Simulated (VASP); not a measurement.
A run of VASP 6.6.1:

INCAR

```
PREC = Accurate ; ENCUT = 500
EDIFF = 1E-7 ; ISMEAR = 0
SIGMA = 0.15 ; LREAL = False
LASPH = True ; NELM = 120
ALGO = Normal ; ISIF = 3
LWAVE = False ; LCHARG = False
GGA = PE ; IBRION = 2
NSW = 36 ; EDIFFG = -0.08
GGA_COMPAT = False ; NELMIN = 4
```

Contents of KPOINTS:

```
regular mesh
0
Gamma
  3 3 1
```

File POSCAR:

```
Rb4BaSe3
1.0
    4.8026052600      0.0000000000      0.0000000000
   -2.4013026300      4.1591781600      0.0000000000
    0.0000000000      0.0000000000     13.1263084600
Rb Ba Se
4 1 3
Direct
    0.0000000000      0.0000000000      0.1268240100
    0.0000000000      0.0000000000      0.6259009800
    0.0000000000      0.0000000000      0.3740990200
    0.0000000000      0.0000000000      0.8731759900
    0.6666666700      0.3333333300      0.0000000000
    0.6666666700      0.3333333300      0.5000000000
    0.3333333300      0.6666666700      0.2433520000
    0.3333333300      0.6666666700      0.7566480000
```

Potentials or basis: VASP PAW PBE potentials, release 64 (Rb_sv, Ba_sv, Se).

Run with:

```console
$ cat potpaw_PBE.64/Rb_sv/POTCAR potpaw_PBE.64/Ba_sv/POTCAR potpaw_PBE.64/Se/POTCAR > POTCAR
$ mpirun -np 1 vasp_std > vasp.out
```

Hardware: 1 thread of Intel(R) Xeon(R) Processor (Emerald Rapids) (shared host).

Task: How long does it take, and how much memory?

Result: Run time: 22 min on 1 thread of Intel(R) Xeon(R) Processor (Emerald Rapids) (shared host), peak memory 0.38 GiB. Counts: scf iterations 342, k points 3, ion steps 25.
